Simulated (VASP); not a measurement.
A run of VASP 6.6.1:

INCAR

```
SYSTEM = Li2O
PREC     = Accurate       ! precision mode
ENCUT    = 750            ! plane-wave cutoff, eV
EDIFF    = 1E-6           ! SCF threshold, eV
ISMEAR   = 0              ! smearing method
SIGMA    = 0.05           ! smearing width, eV
LREAL    = .FALSE.        ! projectors in reciprocal space
LASPH    = .TRUE.         ! aspherical terms in the spheres
NELM     = 120            ! most SCF steps
ALGO     = Normal         ! electronic algorithm
ISIF     = 2              ! what is computed and relaxed
LWAVE    = .FALSE.        ! write WAVECAR
LCHARG   = .FALSE.        ! write CHGCAR
GGA      = PS             ! functional
NBANDS   = 13             ! bands
GGA_COMPAT= .FALSE.
```

KPOINTS

```
regular mesh
0
G
  8 8 8
  0 0 0
```

File POSCAR:

```
Li2O
1.0
    0.0000000000      2.3095000000      2.3095000000
    2.3095000000      0.0000000000      2.3095000000
    2.3095000000      2.3095000000      0.0000000000
Li O
2 1
Direct
    0.2500000000      0.2500000000      0.2500000000
    0.7500000000      0.7500000000      0.7500000000
   -0.0649491232     -0.0649491232      0.0649491232
```

Potentials or basis: VASP PAW PBE potentials, release 64 (Li_sv, O).

Run with:

```console
$ cat potpaw_PBE.64/Li_sv/POTCAR potpaw_PBE.64/O/POTCAR > POTCAR
$ mpirun -np 1 vasp_std > vasp.out
```

Hardware: 1 thread of Intel Xeon 8259CL, on a shared host.

Problem. Estimate the wall time of this run.

Solution. It took 51 s on 1 thread of Intel Xeon 8259CL, with other jobs on the host, peak memory 0.14 GiB. Counts: scf iterations 12, k points 59.
